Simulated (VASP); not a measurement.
# CaO (Fm-3m) in VASP: single point with r2SCAN+rVV10

Aim: the single point of CaO with r2SCAN+rVV10.

Program: VASP 6.6.1. These are calculated values, not measurements. Logs are shortened: lines on timing, memory, paths and dates and some standing lists are left out, and cuts for length are marked.

## (1) The cell of the first run

The structure is cubic, space group Fm-3m (No. 225). The conventional cell has a = 4.780 Å, b = 4.780 Å, c = 4.780 Å, α = 90.00°, β = 90.00°, γ = 90.00°. Within 3.2 Å of Ca (site symmetry m-3m) lie 6 O at 2.39 Å. Within 3.2 Å of O (site symmetry m-3m) lie 6 Ca at 2.39 Å.

## (2) Single point, r2SCAN+rVV10

Input file POSCAR:

```
CaO
1.0
    0.0000000000      2.3900331287      2.3900331287
    2.3900331287      0.0000000000      2.3900331287
    2.3900331287      2.3900331287      0.0000000000
Ca O
1 1
Direct
    0.0000000000      0.0000000000      0.0000000000
    0.5000000000      0.5000000000      0.5000000000
```

Input file INCAR.step1:

```
PREC = Accurate ; ENCUT = 1480
ISMEAR = -1 ; SIGMA = 0.03
LREAL = False ; LASPH = True
NELM = 120 ; NBANDS = 15
GGA = PE ; ALGO = Normal
EDIFF = 1E-5 ; LWAVE = True
LCHARG = False ; GGA_COMPAT = False
```

Input file INCAR.step2:

```
PREC = Accurate ; ENCUT = 1480
EDIFF = 1E-6 ; ISMEAR = -1
SIGMA = 0.03 ; LREAL = False
LASPH = True ; NELM = 120
ALGO = Normal ; ISIF = 2
LWAVE = False ; LCHARG = True
METAGGA = R2SCAN ; LMIXTAU = True
LUSE_VDW = True ; IVDW_NL = 2
BPARAM = 11.95 ; CPARAM = 0.0093
LELF = True ; LVHAR = True
NBANDS = 15 ; ISTART = 1
GGA_COMPAT = False
```

Input file KPOINTS:

```
regular mesh
0
Gamma
  10 10 10
```

Potentials or basis: VASP PAW PBE potentials, release 64 (Ca_sv, O_h).

Run with:

```console
cat potpaw_PBE.64/Ca_sv/POTCAR potpaw_PBE.64/O_h/POTCAR > POTCAR
cp INCAR.step1 INCAR
mpirun -np 1 vasp_std > vasp.out
cp INCAR.step2 INCAR
mpirun -np 1 vasp_std > vasp.out
```

OUTCAR:

```text
PREC = Accurate
   ENCUT = 1480
   EDIFF = 1E-6
   ISMEAR = -1
   LREAL = False
   LASPH = True
   NELM = 120
   ISIF = 2
   METAGGA = R2SCAN
   IVDW_NL = 2
   BPARAM = 11.95
   ISTART = 1

 ion  position               nearest neighbor table
   1  0.000  0.000  0.000-
   2  0.500  0.500  0.500-

  LATTYP: Found a face centered cubic cell.
 ALAT       =     4.7800662574

  Lattice vectors:

 A1 = (   0.0000000000,   2.3900331287,   2.3900331287)
 A2 = (   2.3900331287,   0.0000000000,   2.3900331287)
 A3 = (   2.3900331287,   2.3900331287,   0.0000000000)

Analysis of symmetry for initial positions (statically):
=====================================================================
 Subroutine PRICEL returns:
 Original cell was already a primitive cell.

 Routine SETGRP: Setting up the symmetry group for a
 face centered cubic supercell.

 Subroutine GETGRP returns: Found 48 space group operations
 (whereof 48 operations were pure point group operations)
 out of a pool of 48 trial point group operations.

The static configuration has the point symmetry O_h .

Analysis of symmetry for dynamics (positions and initial velocities):
=====================================================================
 Subroutine PRICEL returns:
 Original cell was already a primitive cell.

 Routine SETGRP: Setting up the symmetry group for a
 face centered cubic supercell.

 Subroutine GETGRP returns: Found 48 space group operations
 (whereof 48 operations were pure point group operations)
 out of a pool of 48 trial point group operations.

The dynamic configuration has the point symmetry O_h .

 Subroutine INISYM returns: Found 48 space group operations
 (whereof 48 operations are pure point group operations),
 and found     1 'primitive' translations

----------------------------------------------------------------------------------------

                                     Primitive cell

  volume of cell :      27.3050

  direct lattice vectors                    reciprocal lattice vectors
     0.000000000  2.390033129  2.390033129    -0.209202121  0.209202121  0.209202121
     2.390033129  0.000000000  2.390033129     0.209202121 -0.209202121  0.209202121
     2.390033129  2.390033129  0.000000000     0.209202121  0.209202121 -0.209202121

  length of vectors
     3.380017265  3.380017265  3.380017265     0.362348703  0.362348703  0.362348703

  position of ions in fractional coordinates (direct lattice)
     0.000000000  0.000000000  0.000000000
     0.500000000  0.500000000  0.500000000

  ion indices of the primitive-cell ions
   primitive index   ion index
                 1           1
                 2           2

----------------------------------------------------------------------------------------

 KPOINTS: regular mesh

Automatic generation of k-mesh.
 Grid dimensions read from file:
 generate k-points for:   10   10   10

 Generating k-lattice:

  Cartesian coordinates                     Fractional coordinates (reciprocal lattice)
    -0.020920212  0.020920212  0.020920212     0.100000000  0.000000000  0.000000000
     0.020920212 -0.020920212  0.020920212     0.000000000  0.100000000  0.000000000
     0.020920212  0.020920212 -0.020920212     0.000000000  0.000000000  0.100000000

  Length of vectors
     0.036234870  0.036234870  0.036234870

  Shift w.r.t. Gamma in fractional coordinates (k-lattice)
     0.000000000  0.000000000  0.000000000

 Subroutine IBZKPT returns following result:
 ===========================================

 Found     47 irreducible k-points:

 Following reciprocal coordinates:
            Coordinates               Weight
  0.000000  0.000000  0.000000      1.000000
  0.100000  0.000000  0.000000      8.000000
  0.200000  0.000000  0.000000      8.000000
  0.300000  0.000000  0.000000      8.000000
  0.400000  0.000000  0.000000      8.000000
  0.500000  0.000000  0.000000      4.000000
[... 16 lines left out ...]
  0.300000  0.300000  0.000000      6.000000
  0.400000  0.300000  0.000000     24.000000
 [... further k-points ...]
   k-points           NKPTS =     47   k-points in BZ     NKDIM =     47   number of bands    NBANDS=     15
   number of dos      NEDOS =    301   number of ions     NIONS =      2
   total plane-waves  NPLWV =  74088
   dimension x,y,z NGX =    42 NGY =   42 NGZ =   42
   dimension x,y,z NGXF=    84 NGYF=   84 NGZF=   84
   ions per type =               1   1
   NGX,Y,Z   is equivalent  to a cutoff of  20.66, 20.66, 20.66 a.u.
   NGXF,Y,Z  is equivalent  to a cutoff of  41.32, 41.32, 41.32 a.u.
 SYSTEM =  unknown system
   PREC   = accura    normal or accurate (medium, high low for compatibility)
   ISTART =      1    job   : 0-new  1-cont  2-samecut
   ICHARG =      0    charge: 1-file 2-atom 10-const
   ISPIN  =      1    spin polarized calculation?
   LNONCOLLINEAR =      F non collinear calculations
   LSORBIT =      F    spin-orbit coupling
   LASPH  =      T    aspherical Exc in radial PAW
   ENCUT  = 1480.0 eV 108.78 Ry   10.43 a.u.  10.60 10.60 10.60*2*pi/ulx,y,z
   NELM   =    120;   NELMIN=  2; NELMDL=  0     # of ELM steps
   EDIFF  = 0.1E-05   stopping-criterion for ELM
   LREAL  =      F    real-space projection
   EDIFFG = 0.1E-04   stopping-criterion for IOM
   NSW    =      0    number of steps for IOM
   IBRION =     -1    ionic relax: 0-MD 1-quasi-New 2-CG
   NFREE  =      0    steps in history (QN), initial steepest desc. (CG)
   ISIF   =      2    stress and relaxation
   ISYM   =      2    0-nonsym 1-usesym 2-fastsym
   POTIM  = 0.5000    time-step for ionic-motion
   TEBEG  =    0.0;   TEEND  =   0.0 temperature during run
   PSTRESS=    0.0 pullay stress
   NELECT =      16.0000    total number of electrons
   NUPDOWN=      -1.0000    fix difference up-down
   EMIN   =  10.00;   EMAX   =-10.00  energy-range for DOS
   EFERMI =   0.00;   METHOD = LEGACY
   ISMEAR =    -1;   SIGMA  =   0.03  broadening in eV -4-tet -1-fermi 0-gaus
   EFERMI_NEDOS =   21; number of points for ismear=-14 and -15
   IALGO  =     38    algorithm
   IMIX   =      4    mixing-type and parameters
     AMIX     =   0.40;   BMIX     =  1.00
     AMIX_MAG =   1.60;   BMIX_MAG =  1.00
  volume/ion in A,a.u.               =      13.65        92.13
  Fermi-wavevector in a.u.,A,eV,Ry     =   1.369938  2.588807 25.534463  1.876730
  Thomas-Fermi vector in A             =   2.495769
   LORBIT       =      0    0 simple, 1 ext, 2 COOP (PROOUT), +10 PAW based schemes
   METAGGA = R2SCAN    functional components
   LHFCALC =     F    Hartree Fock is set to
   AEXX    =    0.0000 exact exchange contribution
   IVDW_NL    =     2    kernel type
   BPARAM     =11.9500
   IVDW    =     0    specifies the selected vdW correction
   LEPSILON=     F    determine dielectric tensor
   LRPA    =     F    only Hartree local field effects (RPA)
 non-spin polarized calculation
  energy-cutoff  :     1480.00
  volume of cell :       27.30
 maximum number of plane-waves:      3582
   NGX = 21   NGY = 21   NGZ = 21

 number of electron      16.0000000 magnetization

 Free energy of the ion-electron system (eV)
  ---------------------------------------------------
  ext. energy  EPLUGINS =         0.00000000
  ---------------------------------------------------
  free energy    TOTEN  =       -19.04448586 eV

  energy without entropy =      -19.04448586  energy(sigma->0) =      -19.04448586

 E-fermi :   2.9666     XC(G=0): -11.2193

 val. band max:        2.3669676297   @ k =   0.0000   0.0000   0.0000
 cond. band min:       6.5218541072   @ k =   0.5000   0.5000   0.0000
 fundamental gap:      4.1548864775
 Fermi energy:         2.9666121594

 k-point     1 :       0.0000    0.0000    0.0000
  band No.  band energies     occupation
      1     -36.5772      2.00000
      2     -16.4595      2.00000
      3     -16.4595      2.00000
      4     -16.4595      2.00000
      5     -14.1380      2.00000
      6       2.3670      2.00000
      7       2.3670      2.00000
      8       2.3670      2.00000
      9       7.8708      0.00000
     10       9.2598      0.00000
     11       9.2598      0.00000
     12       9.2598      0.00000
     13      10.9054      0.00000
     14      10.9054      0.00000
     15      18.1555      0.00000

 k-point     2 :       0.1000    0.0000    0.0000
  band No.  band energies     occupation
      1     -36.5668      2.00000
      2     -16.6392      2.00000
      3     -16.4646      2.00000
      4     -16.4646      2.00000
      5     -13.9529      2.00000
      6       2.0147      2.00000
      7       2.2258      2.00000
      8       2.2258      2.00000
      9       8.3294      0.00000
     10       9.2196      0.00000
     11       9.4397      0.00000
     12       9.4397      0.00000
     13      11.1560      0.00000
     14      11.1560      0.00000
     15      18.5893      0.00000

 k-point     3 :       0.2000    0.0000    0.0000
  band No.  band energies     occupation
      1     -36.5394      2.00000
      2     -17.0231      2.00000
      3     -16.4780      2.00000
      4     -16.4780      2.00000
      5     -13.5542      2.00000
      6       1.2442      2.00000
      7       1.8853      2.00000
      8       1.8853      2.00000
      9       9.1690      0.00000
     10       9.4647      0.00000
     11       9.9375      0.00000
     12       9.9375      0.00000
     13      11.8080      0.00000
     14      11.8080      0.00000
     15      19.2764      0.00000

 k-point     4 :       0.3000    0.0000    0.0000
  band No.  band energies     occupation
      1     -36.5054      2.00000
      2     -17.4032      2.00000
      3     -16.4943      2.00000
      4     -16.4943      2.00000
      5     -13.1539      2.00000
      6       0.4606      2.00000
      7       1.5101      2.00000
      8       1.5101      2.00000
      9       9.4384      0.00000
     10      10.6171      0.00000
     11      10.6239      0.00000
     12      10.6239      0.00000
     13      12.6385      0.00000
     14      12.6385      0.00000
     15      18.9437      0.00000
[... 307 lines left out ...]
 k-point    22 :      -0.2000    0.2000    0.0000
  band No.  band energies     occupation
      1     -36.4941      2.00000
      2     -17.3365      2.00000
      3     -16.6457      2.00000
      4     -16.4828      2.00000
      5     -13.1854      2.00000
      6       0.4521      2.00000
      7       1.3522      2.00000
      8       1.7546      2.00000
      9       9.1668      0.00000
     10      10.3344      0.00000
     11      10.4210      0.00000
     12      11.3087      0.00000
     13      12.8958      0.00000
     14      13.1727      0.00000
     15      19.3372      0.00000

 k-point    23 :       0.3000    0.3000    0.0000
  band No.  band energies     occupation
      1     -36.4834      2.00000
      2     -17.1356      2.00000
      3     -16.6174      2.00000
      4     -16.6174      2.00000
      5     -13.5441      2.00000
      6       0.6119      2.00000
      7       2.0267      2.00000
      8       2.0267      2.00000
      9       7.2599      0.00000
     10      10.2753      0.00000
     11      11.6643      0.00000
     12      11.7382      0.00000
     13      11.7382      0.00000
     14      13.7406      0.00000
     15      20.9637      0.00000

 k-point    24 :       0.4000    0.3000    0.0000
  band No.  band energies     occupation
      1     -36.4621      2.00000
      2     -17.1933      2.00000
      3     -16.6710      2.00000
      4     -16.6412      2.00000
      5     -13.5586      2.00000
      6       0.6812      2.00000
      7       1.8149      2.00000
      8       1.9125      2.00000
      9       7.2204      0.00000
     10      10.8566      0.00000
     11      11.9939      0.00000
     12      12.0498      0.00000
     13      12.1943      0.00000
     14      14.1491      0.00000
     15      19.2402      0.00000

 [... further k-points ...]
[... 5 lines left out ...]
  --------------------------------------------------------------------------------------
  -------------------------------------------------------------------------------------
  Total        0.1779992      0.1779992      0.1779992      0.0000000      0.0000000      0.0000000
  in kB       10.4444809     10.4444809     10.4444809      0.0000000      0.0000000      0.0000000
  external PRESSURE =      10.4444809 kB  Pullay stress =       0.0000000 kB

 VOLUME and BASIS-vectors are now :
 -----------------------------------------------------------------------------
  energy-cutoff  :     1480.00
  volume of cell :       27.30
      direct lattice vectors                 reciprocal lattice vectors
     0.000000000  2.390033129  2.390033129    -0.209202121  0.209202121  0.209202121
     2.390033129  0.000000000  2.390033129     0.209202121 -0.209202121  0.209202121
     2.390033129  2.390033129  0.000000000     0.209202121  0.209202121 -0.209202121

 POSITION                                       TOTAL-FORCE (eV/Angst)
 -----------------------------------------------------------------------------------
      0.00000      0.00000      0.00000        -0.000000     -0.000000     -0.000000
      2.39003      2.39003      2.39003         0.000000      0.000000      0.000000
 -----------------------------------------------------------------------------------
    total drift:                               -0.000000     -0.000000     -0.000000

  FREE ENERGIE OF THE ION-ELECTRON SYSTEM (eV)
  ---------------------------------------------------
  free  energy   TOTEN  =       -19.0444858582 eV

  energy  without entropy=      -19.0444858582  energy(sigma->0) =      -19.04448586
```

It took 7 min on 1 thread of AMD EPYC 7R13 (Zen 3), shared host; peak memory 0.57 GiB.

Results:

| Quantity | Value |
| --- | --- |
| Free energy | -19.0445 eV |
| Pressure | 1.0 GPa |
| Band gap on the k mesh | 4.15 eV (least direct gap 4.53 eV) |

Caveat: the PAW data sets were made with another functional, which shifts forces and pressure a little. A k mesh can miss the band edges.
